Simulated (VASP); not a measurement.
# CaO (R-3m) in VASP: single point with r2SCAN

Aim: the single point of CaO with r2SCAN.

All numbers are computed with VASP 6.6.1; they aren't measurements. Logs are shortened: lines on timing, memory, paths and dates and some standing lists are left out, and cuts for length are marked.

## Step 1: The cell of the first run

Symmetry: R-3m, No. 166, trigonal system. Conventional cell: a = 4.106 Å, b = 4.106 Å, c = 5.102 Å, α = 90.00°, β = 90.00°, γ = 120.00°. Within 3.3 Å of Ca (site symmetry -3m) lie 8 O at 2.52 to 2.55 Å and 6 Ca at 2.92 Å. O (site symmetry -3m) has 8 Ca at 2.52 to 2.55 Å and 6 O at 2.92 Å within 3.3 Å.

## Step 2: Single point, r2SCAN (strain along [111] +1.5%)

Contents of POSCAR:

```
CaO
1.0
    2.9174346887      0.0142257239      0.0142257239
    0.0142257239      2.9174346887      0.0142257239
    0.0142257239      0.0142257239      2.9174346887
Ca O
1 1
Direct
    0.0000000000      0.0000000000      0.0000000000
    0.5000000000      0.5000000000      0.5000000000
```

Contents of INCAR.step1:

```
PREC = Accurate
ENCUT = 1480
ISMEAR = 0
SIGMA = 0.01
LREAL = F
LASPH = T
NELM = 120
NBANDS = 15
GGA = PE
ALGO = Normal
EDIFF = 1E-5
LWAVE = T
LCHARG = F
GGA_COMPAT = F
```

Contents of INCAR.step2:

```
PREC = Accurate
ENCUT = 1480
EDIFF = 1E-6
ISMEAR = 0
SIGMA = 0.01
LREAL = F
LASPH = T
NELM = 120
ALGO = Normal
ISIF = 2
LWAVE = F
LCHARG = F
METAGGA = R2SCAN
LMIXTAU = T
NBANDS = 15
ISTART = 1
GGA_COMPAT = F
```

Contents of KPOINTS:

```
regular mesh
0
Gamma
  8 8 8
```

Potentials or basis: VASP PAW PBE potentials, release 64 (Ca_sv, O_h).

Command:

```
> cat potpaw_PBE.64/Ca_sv/POTCAR potpaw_PBE.64/O_h/POTCAR > POTCAR
> cp INCAR.step1 INCAR
> mpirun -np 1 vasp_std > vasp.out
> cp INCAR.step2 INCAR
> mpirun -np 1 vasp_std > vasp.out
```

OUTCAR:

```text
PREC = Accurate
   ENCUT = 1480
   EDIFF = 1E-6
   ISMEAR = 0
   LREAL = F
   LASPH = T
   NELM = 120
   ISIF = 2
   METAGGA = R2SCAN
   ISTART = 1

 ion  position               nearest neighbor table
   1  0.000  0.000  0.000-
   2  0.500  0.500  0.500-

  LATTYP: Found a trigonal (rhomboedric) cell.
 ALAT       =     2.9175040540
 COS(alpha) =     0.0097755257

  Lattice vectors:

 A1 = (   2.9174346887,   0.0142257239,   0.0142257239)
 A2 = (   0.0142257239,   2.9174346887,   0.0142257239)
 A3 = (   0.0142257239,   0.0142257239,   2.9174346887)

Analysis of symmetry for initial positions (statically):
=====================================================================
 Subroutine PRICEL returns:
 Original cell was already a primitive cell.

 Routine SETGRP: Setting up the symmetry group for a
 trigonal (rhombohedral) supercell.

 Subroutine GETGRP returns: Found 12 space group operations
 (whereof 12 operations were pure point group operations)
 out of a pool of 12 trial point group operations.

The static configuration has the point symmetry D_3d.

Analysis of symmetry for dynamics (positions and initial velocities):
=====================================================================
 Subroutine PRICEL returns:
 Original cell was already a primitive cell.

 Routine SETGRP: Setting up the symmetry group for a
 trigonal (rhombohedral) supercell.

 Subroutine GETGRP returns: Found 12 space group operations
 (whereof 12 operations were pure point group operations)
 out of a pool of 12 trial point group operations.

The dynamic configuration has the point symmetry D_3d.

 Subroutine INISYM returns: Found 12 space group operations
 (whereof 12 operations are pure point group operations),
 and found     1 'primitive' translations

----------------------------------------------------------------------------------------

                                     Primitive cell

  volume of cell :      24.8298

  direct lattice vectors                    reciprocal lattice vectors
     2.917434689  0.014225724  0.014225724     0.342783106 -0.001663337 -0.001663337
     0.014225724  2.917434689  0.014225724    -0.001663337  0.342783106 -0.001663337
     0.014225724  0.014225724  2.917434689    -0.001663337 -0.001663337  0.342783106

  length of vectors
     2.917504054  2.917504054  2.917504054     0.342791177  0.342791177  0.342791177

  position of ions in fractional coordinates (direct lattice)
     0.000000000  0.000000000  0.000000000
     0.500000000  0.500000000  0.500000000

  ion indices of the primitive-cell ions
   primitive index   ion index
                 1           1
                 2           2

----------------------------------------------------------------------------------------

 KPOINTS: regular mesh

Automatic generation of k-mesh.
 Grid dimensions read from file:
 generate k-points for:    8    8    8

 Generating k-lattice:

  Cartesian coordinates                     Fractional coordinates (reciprocal lattice)
     0.042847888 -0.000207917 -0.000207917     0.125000000  0.000000000  0.000000000
    -0.000207917  0.042847888 -0.000207917     0.000000000  0.125000000  0.000000000
    -0.000207917 -0.000207917  0.042847888     0.000000000  0.000000000  0.125000000

  Length of vectors
     0.042848897  0.042848897  0.042848897

  Shift w.r.t. Gamma in fractional coordinates (k-lattice)
     0.000000000  0.000000000  0.000000000

 Subroutine IBZKPT returns following result:
 ===========================================

 Found     65 irreducible k-points:

 Following reciprocal coordinates:
            Coordinates               Weight
  0.000000  0.000000  0.000000      1.000000
  0.125000 -0.000000 -0.000000      6.000000
  0.250000 -0.000000 -0.000000      6.000000
  0.375000 -0.000000 -0.000000      6.000000
  0.500000 -0.000000 -0.000000      3.000000
  0.125000  0.125000  0.000000      6.000000
[... 16 lines left out ...]
  0.250000  0.125000  0.125000      6.000000
  0.375000  0.125000  0.125000      6.000000
 [... further k-points ...]
   k-points           NKPTS =     65   k-points in BZ     NKDIM =     65   number of bands    NBANDS=     15
   number of dos      NEDOS =    301   number of ions     NIONS =      2
   total plane-waves  NPLWV =  64000
   dimension x,y,z NGX =    40 NGY =   40 NGZ =   40
   dimension x,y,z NGXF=    80 NGYF=   80 NGZF=   80
   ions per type =               1   1
   NGX,Y,Z   is equivalent  to a cutoff of  22.79, 22.79, 22.79 a.u.
   NGXF,Y,Z  is equivalent  to a cutoff of  45.59, 45.59, 45.59 a.u.
 SYSTEM =  unknown system
   PREC   = accura    normal or accurate (medium, high low for compatibility)
   ISTART =      1    job   : 0-new  1-cont  2-samecut
   ICHARG =      0    charge: 1-file 2-atom 10-const
   ISPIN  =      1    spin polarized calculation?
   LNONCOLLINEAR =      F non collinear calculations
   LSORBIT =      F    spin-orbit coupling
   LASPH  =      T    aspherical Exc in radial PAW
   ENCUT  = 1480.0 eV 108.78 Ry   10.43 a.u.   9.15  9.15  9.15*2*pi/ulx,y,z
   NELM   =    120;   NELMIN=  2; NELMDL=  0     # of ELM steps
   EDIFF  = 0.1E-05   stopping-criterion for ELM
   LREAL  =      F    real-space projection
   EDIFFG = 0.1E-04   stopping-criterion for IOM
   NSW    =      0    number of steps for IOM
   IBRION =     -1    ionic relax: 0-MD 1-quasi-New 2-CG
   NFREE  =      0    steps in history (QN), initial steepest desc. (CG)
   ISIF   =      2    stress and relaxation
   ISYM   =      2    0-nonsym 1-usesym 2-fastsym
   POTIM  = 0.5000    time-step for ionic-motion
   TEBEG  =    0.0;   TEEND  =   0.0 temperature during run
   PSTRESS=    0.0 pullay stress
   NELECT =      16.0000    total number of electrons
   NUPDOWN=      -1.0000    fix difference up-down
   EMIN   =  10.00;   EMAX   =-10.00  energy-range for DOS
   EFERMI =   0.00;   METHOD = LEGACY
   ISMEAR =     0;   SIGMA  =   0.01  broadening in eV -4-tet -1-fermi 0-gaus
   EFERMI_NEDOS =   21; number of points for ismear=-14 and -15
   IALGO  =     38    algorithm
   IMIX   =      4    mixing-type and parameters
     AMIX     =   0.40;   BMIX     =  1.00
     AMIX_MAG =   1.60;   BMIX_MAG =  1.00
  volume/ion in A,a.u.               =      12.41        83.78
  Fermi-wavevector in a.u.,A,eV,Ry     =   1.414026  2.672121 27.204424  1.999469
  Thomas-Fermi vector in A             =   2.535611
   LORBIT       =      0    0 simple, 1 ext, 2 COOP (PROOUT), +10 PAW based schemes
   METAGGA = R2SCAN    functional components
   LHFCALC =     F    Hartree Fock is set to
   AEXX    =    0.0000 exact exchange contribution
   IVDW    =     0    specifies the selected vdW correction
   LEPSILON=     F    determine dielectric tensor
   LRPA    =     F    only Hartree local field effects (RPA)
 non-spin polarized calculation
 Gauss-broadening in eV      SIGMA  =   0.01
  energy-cutoff  :     1480.00
  volume of cell :       24.83
 maximum number of plane-waves:      3227
 NGX is ok and might be reduce to    40

 number of electron      15.9999999 magnetization

 Free energy of the ion-electron system (eV)
  ---------------------------------------------------
  ext. energy  EPLUGINS =         0.00000000
  ---------------------------------------------------
  free energy    TOTEN  =       -18.52114610 eV

  energy without entropy =      -18.52114610  energy(sigma->0) =      -18.52114610

 E-fermi :   4.2936     XC(G=0): -11.8187

 val. band max:        4.1100672229   @ k =   0.5000   0.5000   0.0000
 cond. band min:       7.3976594201   @ k =   0.0000   0.0000   0.0000
 fundamental gap:      3.2875921972
 Fermi energy:         4.2936320598

 k-point     1 :       0.0000    0.0000    0.0000
  band No.  band energies     occupation
      1     -36.7408      2.00000
      2     -16.3367      2.00000
      3     -16.3358      2.00000
      4     -16.3358      2.00000
      5     -13.2545      2.00000
      6       3.8001      2.00000
      7       3.8001      2.00000
      8       3.8146      2.00000
      9       7.3977      0.00000
     10       7.3977      0.00000
     11      10.0384      0.00000
     12      13.0800      0.00000
     13      13.0800      0.00000
     14      13.1109      0.00000
     15      24.2090      0.00000

 k-point     2 :       0.1250   -0.0000   -0.0000
  band No.  band energies     occupation
      1     -36.7180      2.00000
      2     -16.6035      2.00000
      3     -16.3192      2.00000
      4     -16.3181      2.00000
      5     -13.0401      2.00000
      6       3.0876      2.00000
      7       3.7277      2.00000
      8       3.7485      2.00000
      9       7.5227      0.00000
     10       8.0715      0.00000
     11      10.6771      0.00000
     12      13.0258      0.00000
     13      13.0292      0.00000
     14      13.1336      0.00000
     15      23.2987      0.00000

 k-point     3 :       0.2500   -0.0000   -0.0000
  band No.  band energies     occupation
      1     -36.6622      2.00000
      2     -17.1554      2.00000
      3     -16.2773      2.00000
      4     -16.2749      2.00000
      5     -12.5993      2.00000
      6       1.7899      2.00000
      7       3.5493      2.00000
      8       3.5960      2.00000
      9       7.8477      0.00000
     10       9.5954      0.00000
     11      12.0814      0.00000
     12      12.8870      0.00000
     13      12.9395      0.00000
     14      13.2406      0.00000
     15      21.5358      0.00000
[... 343 lines left out ...]
 k-point    23 :       0.2500    0.1250    0.1250
  band No.  band energies     occupation
      1     -36.6195      2.00000
      2     -17.0708      2.00000
      3     -16.4721      2.00000
      4     -16.4062      2.00000
      5     -12.5092      2.00000
      6       1.9772      2.00000
      7       3.0934      2.00000
      8       3.2812      2.00000
      9       8.6159      0.00000
     10       9.8594      0.00000
     11      11.6043      0.00000
     12      12.7050      0.00000
     13      12.7588      0.00000
     14      13.7436      0.00000
     15      22.4312      0.00000

 k-point    24 :       0.3750    0.1250    0.1250
  band No.  band energies     occupation
      1     -36.5643      2.00000
      2     -17.4972      2.00000
      3     -16.4045      2.00000
      4     -16.3581      2.00000
      5     -12.2714      2.00000
      6       1.0983      2.00000
      7       2.9141      2.00000
      8       3.4148      2.00000
      9       8.8154      0.00000
     10      11.2402      0.00000
     11      11.4076      0.00000
     12      12.7083      0.00000
     13      12.7996      0.00000
     14      15.0073      0.00000
     15      20.4088      0.00000

 [... further k-points ...]

------------------------ aborting loop because EDIFF is reached ----------------------------------------

  FORCE on cell =-STRESS in cart. coord.  units (eV):
  Direction    XX          YY          ZZ          XY          YZ          ZX
  --------------------------------------------------------------------------------------
  -------------------------------------------------------------------------------------
  Total       -0.1119442     -0.1119442     -0.1119442      0.0088497      0.0088497      0.0088497
  in kB       -7.2233679     -7.2233679     -7.2233679      0.5710378      0.5710378      0.5710378
  external PRESSURE =      -7.2233679 kB  Pullay stress =       0.0000000 kB

 VOLUME and BASIS-vectors are now :
 -----------------------------------------------------------------------------
  energy-cutoff  :     1480.00
  volume of cell :       24.83
      direct lattice vectors                 reciprocal lattice vectors
     2.917434689  0.014225724  0.014225724     0.342783106 -0.001663337 -0.001663337
     0.014225724  2.917434689  0.014225724    -0.001663337  0.342783106 -0.001663337
     0.014225724  0.014225724  2.917434689    -0.001663337 -0.001663337  0.342783106

 POSITION                                       TOTAL-FORCE (eV/Angst)
 -----------------------------------------------------------------------------------
      0.00000      0.00000      0.00000         0.000000      0.000000      0.000000
      1.47294      1.47294      1.47294        -0.000000     -0.000000      0.000000
 -----------------------------------------------------------------------------------
    total drift:                                0.000000      0.000000     -0.000000

  FREE ENERGIE OF THE ION-ELECTRON SYSTEM (eV)
  ---------------------------------------------------
  free  energy   TOTEN  =       -18.5211460981 eV

  energy  without entropy=      -18.5211460981  energy(sigma->0) =      -18.52114610
```

Run time: 4.1 min. Hardware: 1 thread of AMD EPYC 9R45 (Zen 5), shared host; peak memory 0.32 GiB.

Results:

| Property | Result |
| --- | --- |
| Free energy | -18.5211 eV |
| Pressure | -0.7 GPa |
| Band gap on the k mesh | 3.29 eV (least direct gap 3.58 eV) |

Stress tensor (GPa, compression positive):
```
-0.72  0.06  0.06
 0.06 -0.72  0.06
 0.06  0.06 -0.72
```

Caveat: the cell differs from its parent crystal (strain along [111] +1.5%); the structure was generated, so it needn't be the stable form of CaO; the PAW data sets were made with another functional, which shifts forces and pressure a little.
